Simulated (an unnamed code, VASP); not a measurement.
# NaH in VASP and in the unnamed code

```
CELL_PARAMETERS angstrom
0.00000 2.58247 2.58247
2.58247 0.00000 2.58247
2.58247 2.58247 0.00000
ATOMIC_POSITIONS crystal
Na 0.00000 0.00000 0.00000
H 0.50000 0.50000 0.50000
```

Alike in both runs: task relaxation of cell and atoms; functional PBE; k mesh 8 × 8 × 8; occupations gaussian, width 0.02 eV; no spin polarisation.

|  | VASP | unnamed code |
| --- | --- | --- |
| version | VASP 6.6.1 | unnamed code |
| potentials or method | VASP PAW PBE potentials, release 64 (Na_pv, H) | scalar-relativistic, plane waves, PAW |
| plane-wave cutoff (eV) | 500 | 420 |
| valence electrons in the cell | 8 | 10 |

The unnamed code gave:

| Property | Result |
| --- | --- |
| gap on the k mesh at the Fermi level, each at its own relaxed structure (eV) | 3.76 |
| relaxed volume (Å³/atom) | 14.15 |
| relaxed length of the cell vector where the two differ most in proportion (Å) | 3.421 |

Problem. What did VASP give for the same quantities?

Solution. gap on the k mesh at the Fermi level, each at its own relaxed structure (eV): 3.76; relaxed volume (Å³/atom): 14.11; relaxed length of the cell vector where the two differ most in proportion (Å): 3.418.

VASP's potentials hold 8 valence electrons a cell and the unnamed code's 10, so a difference there can come from the potentials and not from the codes.

Noted on VASP's run: the volume moved by over 15 %.
